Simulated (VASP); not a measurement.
# Na (Im-3m) in VASP: further runs, part 3 of 3

VASP 6.6.1. The steps go on from the part before.

## Step 6: Relaxation of cell and atoms, r2SCAN

This run uses another cell than the first one, of 37.38 Å³/atom.

Input file POSCAR:

```
Na
1.0
   -2.1063836290      2.1063836290      2.1063836290
    2.1063836290     -2.1063836290      2.1063836290
    2.1063836290      2.1063836290     -2.1063836290
Na
1
Direct
    0.0000000000      0.0000000000      0.0000000000
```

Input file INCAR.step1:

```
SYSTEM = Na
PREC     = Accurate       ! precision mode
ENCUT    = 600            ! plane-wave cutoff, eV
ISMEAR   = 0              ! smearing method
SIGMA    = 0.1            ! smearing width, eV
LREAL    = .FALSE.        ! projectors in reciprocal space
LASPH    = .TRUE.         ! aspherical terms in the spheres
NELM     = 100            ! most SCF steps
GGA      = PE             ! functional
ALGO     = Normal         ! electronic algorithm
EDIFF    = 1E-4           ! SCF threshold, eV
LWAVE    = .TRUE.         ! write WAVECAR
LCHARG   = .FALSE.        ! write CHGCAR
```

Input file INCAR.step2:

```
SYSTEM = Na
PREC     = Accurate       ! precision mode
ENCUT    = 600            ! plane-wave cutoff, eV
EDIFF    = 1E-6           ! SCF threshold, eV
ISMEAR   = 0              ! smearing method
SIGMA    = 0.1            ! smearing width, eV
LREAL    = .FALSE.        ! projectors in reciprocal space
LASPH    = .TRUE.         ! aspherical terms in the spheres
NELM     = 100            ! most SCF steps
ALGO     = Normal         ! electronic algorithm
ISIF     = 3              ! what is computed and relaxed
LWAVE    = .FALSE.        ! write WAVECAR
LCHARG   = .FALSE.        ! write CHGCAR
METAGGA  = R2SCAN         ! meta-GGA
LMIXTAU  = .TRUE.       
IBRION   = 2              ! ionic algorithm
NSW      = 80             ! ionic steps
EDIFFG   = -0.01          ! ionic threshold
ISTART   = 1
```

Input file KPOINTS:

```
regular mesh
0
G
  14 14 14
  0 0 0
```

Potentials or basis: VASP PAW PBE potentials, release 64 (Na_pv).

Command:

```console
cat potpaw_PBE.64/Na_pv/POTCAR > POTCAR
cp INCAR.step1 INCAR
mpirun -np 1 vasp_std > vasp.out
cp INCAR.step2 INCAR
mpirun -np 1 vasp_std > vasp.out
```

OUTCAR:

```text
SYSTEM = Na
   PREC = Accurate
   ENCUT = 600
   EDIFF = 1E-6
   ISMEAR = 0
   LREAL = .FALSE.
   LASPH = .TRUE.
   NELM = 100
   ISIF = 3
   METAGGA = R2SCAN
   IBRION = 2
   NSW = 80
   EDIFFG = -0.01
   ISTART = 1

 ion  position               nearest neighbor table
   1  0.000  0.000  0.000-

  LATTYP: Found a body centered cubic cell.
 ALAT       =     4.2127672580

  Lattice vectors:

 A1 = (  -2.1063836290,   2.1063836290,   2.1063836290)
 A2 = (   2.1063836290,  -2.1063836290,   2.1063836290)
 A3 = (   2.1063836290,   2.1063836290,  -2.1063836290)

Analysis of symmetry for initial positions (statically):
=====================================================================
 Subroutine PRICEL returns:
 Original cell was already a primitive cell.

 Routine SETGRP: Setting up the symmetry group for a
 body centered cubic supercell.

 Subroutine GETGRP returns: Found 48 space group operations
 (whereof 48 operations were pure point group operations)
 out of a pool of 48 trial point group operations.

The static configuration has the point symmetry O_h .

[... 168 lines left out ...]
  Total        0.0135995      0.0135995      0.0135995     -0.0000000     -0.0000000      0.0000000
  in kB        0.5828563      0.5828563      0.5828563     -0.0000000     -0.0000000      0.0000000
  external PRESSURE =       0.5828563 kB  Pullay stress =       0.0000000 kB
[... 57 lines left out ...]
--------------------------------------- Ionic step        3  -------------------------------------------

 number of electron       6.9999997 magnetization

 Free energy of the ion-electron system (eV)
  ---------------------------------------------------
  ext. energy  EPLUGINS =         0.00000000
  ---------------------------------------------------
  free energy    TOTEN  =        -3.55458187 eV

  energy without entropy =       -3.55159720  energy(sigma->0) =       -3.55308954

 E-fermi :   0.2750     XC(G=0):  -6.8725

 val. band max:        0.2495505568   @ k =  -0.3571   0.4286   0.1429
 cond. band min:       0.3291860083   @ k =   0.3571   0.0714   0.0714
 fundamental gap:      0.0796354515
 Fermi energy:         0.2750155529

 k-point     1 :       0.0000    0.0000    0.0000
  band No.  band energies     occupation
      1     -25.7242      2.00000
      2     -25.7242      2.00000
      3     -25.7240      2.00000
      4      -3.1522      2.00000
      5      12.6142      0.00000
      6      12.6148      0.00000
      7      12.6148      0.00000
[... 221 lines left out ...]
 k-point    24 :       0.3571    0.2857    0.0000
  band No.  band energies     occupation
      1     -25.7500      2.00000
      2     -25.7448      2.00000
      3     -25.7283      2.00000
      4       2.0479      0.00000
      5       2.5598      0.00000
      6       4.0574      0.00000
      7       8.9456      0.00000

 [... further k-points ...]

------------------------ aborting loop because EDIFF is reached ----------------------------------------

  FORCE on cell =-STRESS in cart. coord.  units (eV):
  Direction    XX          YY          ZZ          XY          YZ          ZX
  --------------------------------------------------------------------------------------
  -------------------------------------------------------------------------------------
  Total        0.0076613      0.0076613      0.0076613      0.0000000     -0.0000000      0.0000000
  in kB        0.3257797      0.3257797      0.3257797      0.0000000     -0.0000000      0.0000000
  external PRESSURE =       0.3257797 kB  Pullay stress =       0.0000000 kB
[... 16 lines left out ...]
  FREE ENERGIE OF THE ION-ELECTRON SYSTEM (eV)
  ---------------------------------------------------
  free  energy   TOTEN  =        -3.5545818667 eV

  energy  without entropy=       -3.5515972037  energy(sigma->0) =       -3.55308954

 reached required accuracy - stopping structural energy minimisation
```

OUTCAR.step1:

```text
SYSTEM = Na
   PREC = Accurate
   ENCUT = 600
   ISMEAR = 0
   LREAL = .FALSE.
   LASPH = .TRUE.
   NELM = 100
[... 457 lines left out ...]
 -----------------------------------------------------------------------------------
      0.00000      0.00000      0.00000        -0.000000      0.000000      0.000000
 -----------------------------------------------------------------------------------
    total drift:                               -0.000000     -0.000000      0.000000

  FREE ENERGIE OF THE ION-ELECTRON SYSTEM (eV)
  ---------------------------------------------------
  free  energy   TOTEN  =        -1.3120261522 eV

  energy  without entropy=       -1.3089872518  energy(sigma->0) =       -1.31050670
```

Run time: 2.7 min. Hardware: 1 thread of AMD EPYC 9R45 (Zen 5), shared host; peak memory 0.15 GiB.

Results:

```yaml
Free_energy: -3.5546 eV
Relaxed_volume: 37.68 Å³/atom
Relaxed_cell: a = 3.658 Å, b = 3.658 Å, c = 3.658 Å, α = 109.47°, β = 109.47°, γ = 109.47°
Space_group_after_relaxing_to_0.1_Å: Im-3m (No. 229)
Energy_gained_by_relaxing: 0.0 meV/atom
Ionic_steps: 3
Pressure_after_relaxing: 0.0 GPa
Band_gap_on_the_k_mesh: zero (an odd number of electrons rules out a gap without spin polarisation)
```

Final structure:
```
Na
1.0
    -2.11191    2.11191    2.11191
     2.11191   -2.11191    2.11191
     2.11191    2.11191   -2.11191
Na
1
Direct
  0.00000 0.00000 0.00000
```

Caveat: the PAW data sets were made with another functional, which shifts forces and pressure a little.

## Step 7: Overview

```tsv
task	cell	k mesh	cutoff (eV)	gap on the mesh (eV)	pressure (GPa)	relaxed volume (Å³/atom)
single point	a = 3.107 Å, angles 109.5°, 1 atom	8 × 8 × 8	520	none	9.5	-
single point	a = 3.648 Å, angles 109.5°, 1 atom	8 × 8 × 8	520	none	0.2	-
single point	a = 3.648 Å, angles 109.5°, 1 atom	14 × 14 × 14	520	none	0.2	-
relaxation of cell and atoms	relaxed from a = 3.107 Å, angles 109.5°, 1 atom	8 × 8 × 8	600	none	-0.1	38.04
relaxation of cell and atoms	relaxed from a = 3.648 Å, angles 109.5°, 1 atom	14 × 14 × 14	600	none	0.0	37.68
```

Alike in all rows: level r2SCAN; potentials or basis VASP PAW PBE potentials, release 64 (Na_pv); no spin polarisation; smearing gaussian 0.1 eV.

Caveats: the PAW data sets were made with another functional, which shifts forces and pressure a little; the cell stands under pressure (at least some runs); the volume moved by over 15 % at a fixed basis, so the end points are rough (at least some runs).

Absolute energies hang on the potentials; compare differences alone.

The gap in the log of VASP goes by the Fermi energy; the results here count the filled bands.